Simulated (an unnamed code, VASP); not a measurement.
**W: VASP beside the unnamed code**

```
CELL_PARAMETERS angstrom
0.00000 1.98648 1.98648
1.98648 0.00000 1.98648
1.98648 1.98648 0.00000
ATOMIC_POSITIONS crystal
W 0.00000 0.00000 0.00000
```

Alike in both runs: functional LDA; k mesh 18 × 18 × 18; occupations gaussian, width 0.1 eV; no spin polarisation.

The unnamed code relaxed the structure, and its values are those at the end. VASP's run is a single point on that final structure, the one shown.

|  | VASP | unnamed code |
| --- | --- | --- |
| version | VASP 6.6.1 | unnamed code |
| potentials or method | VASP PAW LDA potentials, release 64 (W_sv), cutoff 520 eV | scalar-relativistic, plane waves, PAW |
| valence electrons in the cell | 14 | 14 |

|  | VASP | unnamed code | unnamed code less VASP |
| --- | --- | --- | --- |
| gap on the k mesh at the Fermi level (eV) | none | none | - |
| pressure (GPa) | 1.8 | 0.0 | -1.77 |

LDA's correlation is that of Perdew and Zunger in VASP and of Perdew and Wang (1992) in the unnamed code. A gap of «none» marks a metal or a gap that the smearing closes.

Neither program's run includes spin-orbit coupling.

Run times:

- unnamed code: 3.7 s of wall time on 1 thread of an Arm Neoverse V2, started by `dft run input.yaml --threads 1 --pin off --max-ram 3072MiB --backend cpu --events-out ev --progress --plain --runs-dir out`.

Each run was timed once on a host shared with other jobs, which can slow it. The unnamed code's time covers its whole relaxation, of 2 steps. The unnamed code was a development build.
